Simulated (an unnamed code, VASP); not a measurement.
# Two plane-wave programs on Cs

Contents of INCAR:

```
SYSTEM = Cs
PREC = Accurate
ENCUT = 520
EDIFF = 1E-8
ISMEAR = -1
SIGMA = 0.05
LREAL = .False.
LASPH = .True.
NELM = 80
ALGO = Normal
ISIF = 2
LWAVE = .False.
LCHARG = .False.
GGA = PE
LEFG = .True.
NBANDS = 16
```

KPOINTS

```
Automatic mesh
0
Gamma
  12 12 6
  0 0 0
```

File POSCAR:

```
Cs
1.0
    5.4295178991      0.0000000000      0.0000000000
   -2.7147589495      4.7021004309      0.0000000000
    0.0000000000      0.0000000000      8.7876169619
Cs
2
Direct
    0.3333333333      0.6666666667      0.2500000000
    0.6666666667      0.3333333333      0.7500000000
```

Input for the unnamed code:

```yaml
crystal:
  lattice:
    - [5.4295178991, 0.0, 0.0]
    - [-2.7147589495, 4.7021004309, 0.0]
    - [0.0, 0.0, 8.7876169619]
  atoms:
    - { symbol: Cs, position: [0.3333333333, 0.6666666667, 0.25] }
    - { symbol: Cs, position: [0.6666666667, 0.3333333333, 0.75] }
kpoints:
  mp_grid: { grid: [12, 12, 6] }
scf:
  occupations: { method: fermi_dirac, width: 0.05 }
hamiltonian:
  xc: pbe
  pseudopotentials: { kind: paw }
output:
  forces: true
  stress: true
  eigenvalues: true
  efg: { contact_densities: true }
```

Change from the starting cell: volume scaled by 0.96, PAW files.

Alike in both runs: task electric field gradients; functional PBE; k mesh 12 × 12 × 6; occupations fermi-dirac, width 0.05 eV; no spin polarisation.

```csv
,VASP,unnamed code
version,VASP 6.6.1,unnamed code
potentials or method,"VASP PAW PBE potentials, release 64 (Cs_sv)","PAW with the unnamed code's default frozen-core files, scalar-relativistic"
plane-wave cutoff (eV),520,420
valence electrons in the cell,18,18
```

|  | VASP | unnamed code | unnamed code less VASP |
| --- | --- | --- | --- |
| pressure (GPa) | 0.1 | 0.1 | +0.01 |
| size of Vzz on the site where it differs most (V/Å²) | 0.7 | 0.7 | 0.00 |

With one functional, cell and mesh, what is left measures potentials, basis and numerics.

Spin-orbit coupling is off throughout.

Time and hardware:

- unnamed code: 9.2 s of wall time on 1 thread (processor not recorded), started by `dft run input.yaml --threads 1 --pin off --max-ram 2048MiB --backend cpu --events-out ev --progress --plain --runs-dir out`.

Each run was timed once on a host shared with other jobs, which can slow it. A run may also have computed things that aren't shown. The unnamed code was a development build.
